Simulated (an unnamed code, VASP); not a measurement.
**GaN: VASP beside the unnamed code**

File INCAR:

```
SYSTEM = GaN
ALGO     = Normal         ! electronic algorithm
EDIFF    = 1E-6           ! SCF threshold, eV
ENCUT    = 520            ! plane-wave cutoff, eV
GGA      = PE             ! functional
ISIF     = 2              ! what is computed and relaxed
ISMEAR   = 0              ! smearing method
LASPH    = .TRUE.         ! aspherical terms in the spheres
LCHARG   = .TRUE.         ! write CHGCAR
LELF     = .TRUE.         ! ELF
LREAL    = Auto         
LVHAR    = .TRUE.       
LWAVE    = .FALSE.        ! write WAVECAR
NBANDS   = 86             ! bands
NELM     = 80             ! most SCF steps
PREC     = Accurate       ! precision mode
SIGMA    = 0.05           ! smearing width, eV
```

File KPOINTS:

```
k-points
0
G
  8 5 3
  0 0 0
```

File POSCAR:

```
GaN
1.0
    1.6092144556     -2.7872411973      0.0000000000
    0.0000000000      0.0000000000     -5.2430304416
    9.6552867333      5.5744823947     -1.3107576104
Ga N
8 8
Direct
    0.5000000000     -0.2074650203      0.8333333333
    1.0000000000     -0.0199650203      0.0833333333
    0.5000000000     -0.0824650203      0.3333333333
    0.0000000000     -0.1449650203      0.5833333333
    1.0000000000      0.2717016463      0.9166666667
    0.5000000000      0.4592016463      0.1666666667
    1.0000000000      0.3967016463      0.4166666667
    0.5000000000      0.3342016463      0.6666666667
    0.5000000000      0.4157983537      0.8333333333
    1.0000000000      0.6032983537      0.0833333333
    0.5000000000      0.5407983537      0.3333333333
    0.0000000000      0.4782983537      0.5833333333
    1.0000000000     -0.1050349797      0.9166666667
    0.5000000000      0.0824650203      0.1666666667
    1.0000000000      0.0199650203      0.4166666667
    0.5000000000     -0.0425349797      0.6666666667
```

Input for the unnamed code:

```yaml
crystal:
  lattice:
    - [1.6092144556, -2.7872411973, 0.0]
    - [0.0, 0.0, -5.2430304416]
    - [9.6552867333, 5.5744823947, -1.3107576104]
  atoms:
    - { symbol: Ga, position: [0.5, -0.2074650203, 0.8333333333] }
    - { symbol: Ga, position: [1.0, -0.0199650203, 0.0833333333] }
    - { symbol: Ga, position: [0.5, -0.0824650203, 0.3333333333] }
    - { symbol: Ga, position: [0.0, -0.1449650203, 0.5833333333] }
    - { symbol: Ga, position: [1.0, 0.2717016463, 0.9166666667] }
    - { symbol: Ga, position: [0.5, 0.4592016463, 0.1666666667] }
    - { symbol: Ga, position: [1.0, 0.3967016463, 0.4166666667] }
    - { symbol: Ga, position: [0.5, 0.3342016463, 0.6666666667] }
    - { symbol: "N", position: [0.5, 0.4157983537, 0.8333333333] }
    - { symbol: "N", position: [1.0, 0.6032983537, 0.0833333333] }
    - { symbol: "N", position: [0.5, 0.5407983537, 0.3333333333] }
    - { symbol: "N", position: [0.0, 0.4782983537, 0.5833333333] }
    - { symbol: "N", position: [1.0, -0.1050349797, 0.9166666667] }
    - { symbol: "N", position: [0.5, 0.0824650203, 0.1666666667] }
    - { symbol: "N", position: [1.0, 0.0199650203, 0.4166666667] }
    - { symbol: "N", position: [0.5, -0.0425349797, 0.6666666667] }
basis:
  ecutwfc: 420
kpoints:
  mp_grid: { grid: [8, 5, 3] }
hamiltonian:
  xc: pbe
scf:
  occupations: { method: gaussian, width: 0.05 }
output:
  forces: true
  stress: true
  eigenvalues: true
```

Alike in both runs: task single point; functional PBE; k mesh 8 × 5 × 3; occupations gaussian, width 0.05 eV; no spin polarisation.

|  | VASP | unnamed code |
| --- | --- | --- |
| version | VASP 6.6.1 | unnamed code |
| potentials or method | VASP PAW PBE potentials, release 64 (Ga_d, N), cutoff 520 eV | scalar-relativistic, plane waves, PAW |
| valence electrons in the cell | 144 | 144 |

|  | VASP | unnamed code | unnamed code less VASP |
| --- | --- | --- | --- |
| pressure (GPa) | 3.0 | 2.9 | -0.13 |
| traceless stress, the component that is largest in VASP (GPa) | 7.07 | 7.07 | -0.004 |
| rms of the force components (eV/Å) | 1.137 | 1.132 | -0.0045 |

Atom by atom the forces differ by 0.009 eV/Å (rms over components).

Cost of the runs:

|  | VASP | unnamed code |
| --- | --- | --- |
| wall time | not given | 42 s |
| run on | 1 core | 2 threads |
| processor | Intel Xeon 8259CL | Arm Neoverse V1 |
| launch command | `mpirun -np 1 vasp_std > vasp.out` | `dft run input.yaml --threads 2 --pin off --max-ram 5120MiB --backend cpu --events-out ev --progress --plain --runs-dir out` |

Each run was timed once on a shared host, so it is rough. A time includes anything else that the run computed. The unnamed code was a development build.
